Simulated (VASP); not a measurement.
**Ir: single point with PBE**

Crystal: Ir.

```
CELL_PARAMETERS angstrom
2.75138 0.15477 0.00000
-1.24166 2.30538 0.00000
0.00000 0.00000 4.46229
ATOMIC_POSITIONS crystal
Ir 0.66667 0.33333 0.75000
Ir 0.33333 0.66667 0.25000
```

This cell differs from its parent crystal: strain +0.1125 x Voigt [0, 0, 0, 0, 0, 1].

| Property | Result |
| --- | --- |
| Program | VASP 6.6.1 |
| Task | single point |
| Functional | PBE |
| Potentials or basis | VASP PAW PBE potentials, release 64 (Ir) |
| Cutoff | 520 eV |
| k mesh | 18 × 18 × 12 |
| Occupations | gaussian, width 0.02 eV |
| Spin | no spin polarisation |

```json
{"Pressure": "3.6 GPa", "Largest force": "0.207 eV/Å", "Band gap on the k mesh": "zero (bands 9 and 10 overlap by 3.41 eV)"}
```

Forces on the atoms (eV/Å):
```
Ir   0.206  0.021  0.000
Ir  -0.206 -0.021  0.000
```

Stress tensor (GPa, compression positive):
```
  2.28 -21.80   0.00
-21.80   9.95   0.00
  0.00   0.00  -1.38
```

Levels at points of the mesh, in eV from the Fermi level:
| k point | band 7 | band 8 | band 9 | band 10 | band 11 | band 12 |
| --- | --- | --- | --- | --- | --- | --- |
| (0.00, 0.00, 0.00) | -2.50 | -1.98 | -1.96 | -0.74 | 0.01 | 0.56 |
| (0.50, 0.00, 0.00) | -3.08 | 0.45 | 0.84 | 1.16 | 2.49 | 3.77 |
| (0.00, 0.50, 0.00) | -2.83 | 0.28 | 0.66 | 0.89 | 3.20 | 4.65 |
| (0.50, 0.50, 0.00) | -2.24 | 0.72 | 0.93 | 1.29 | 3.38 | 5.08 |
| (0.00, 0.00, 0.50) | -2.77 | -2.77 | -0.71 | -0.71 | -0.07 | -0.07 |
| (0.50, 0.00, 0.50) | -1.21 | -1.21 | 0.70 | 0.70 | 1.73 | 1.73 |
| (0.00, 0.50, 0.50) | -0.90 | -0.90 | 0.54 | 0.54 | 2.22 | 2.22 |
| (0.50, 0.50, 0.50) | -0.62 | -0.62 | 1.15 | 1.15 | 2.50 | 2.50 |

It took 9.7 min on 1 thread of Oxide Virtual Turin-like Processor (shared host), peak memory 0.5 GiB.

Caveat: the cell differs from its parent crystal (strain +0.1125 x Voigt [0, 0, 0, 0, 0, 1]); the stress differs along the axes, from -1 to 10 GPa; spin-orbit coupling is left out, which moves the levels of the heavy elements.
